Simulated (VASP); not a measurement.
Rb3Mg:

```
CELL_PARAMETERS angstrom
4.12774 0.00000 0.00000
0.00000 4.12774 0.00000
0.00000 0.00000 8.36531
ATOMIC_POSITIONS crystal
Rb 0.00000 0.00000 0.74742
Rb 0.00000 0.00000 0.25258
Rb 0.50000 0.50000 0.00000
Mg 0.50000 0.50000 0.50000
```

The cell was generated, and may not be a known phase.

* Program: VASP 6.6.1
* Task: relaxation of cell and atoms
* Functional: PBE
* Potentials or basis: VASP PAW PBE potentials, release 64 (Rb_sv, Mg_sv)
* Cutoff: 840 eV
* k mesh: 4 × 4 × 2
* Occupations: gaussian, width 0.1 eV
* Spin: no spin polarisation

At the start: pressure 8.3 GPa; volume 35.63 Å³/atom.

**Question.** How do energy, volume and symmetry change on relaxing?

**Answer.** Over 17 steps the energy falls by 543.2 meV/atom and the volume is 65.60 Å³/atom (+84.1 %); space group P4/mmm (No. 123, to 0.1 Å) before and after.

Step by step:
```
step  energy change (eV)  largest force (eV/Å)  pressure (GPa)  volume (Å³)
   1              0.0000                0.6629            8.28       142.53
   2             -1.4084                0.4987            3.05       183.98
   3             -1.9377                0.3606            0.85       229.08
   4             -1.7637                0.1754           -1.25       340.22
   5             -2.0411                0.2838            0.05       262.75
   6             -2.0425                0.2766           -0.03       266.88
   7             -2.0423                0.2713           -0.09       269.92
   8             -2.0522                0.2582           -0.08       269.43
   9             -2.0789                0.2184           -0.07       267.96
  10             -2.1189                0.1356           -0.03       265.05
  11             -2.1353                0.0757            0.14       259.28
  12             -2.1406                0.0115            0.06       261.37
  13             -2.1569                0.0085           -0.02       265.83
  14             -2.1657                0.0038           -0.21       272.74
  15             -2.1662                0.0045           -0.14       270.58
  16             -2.1705                0.0131            0.08       257.99
  17             -2.1726                0.0054           -0.01       262.41
```

Final structure:
```xyz
4
Lattice="4.8537 0.0000 0.0000 0.0000 4.8537 0.0000 0.0000 0.0000 11.1385" Properties=species:S:1:pos:R:3 pbc="T T T"
Rb    0.0000    0.0000    7.7607
Rb    0.0000    0.0000    3.3777
Rb    2.4269    2.4269    0.0000
Mg    2.4269    2.4269    5.5692
```

Caveat: the k points lie up to 0.32 Å⁻¹ apart in the final cell, too coarse for converged energies and pressures of a metal; the volume moved by over 15 % at a fixed basis, so the end points are rough.

Cost: the PBE cell relaxation behind this (4 atoms in its input) took 15 min (wall time) on one MPI rank of Intel Xeon Platinum 8375C (Ice Lake). Launch command: `mpirun -np 1 vasp_std > vasp.out`. The host was shared, so the time is rough.
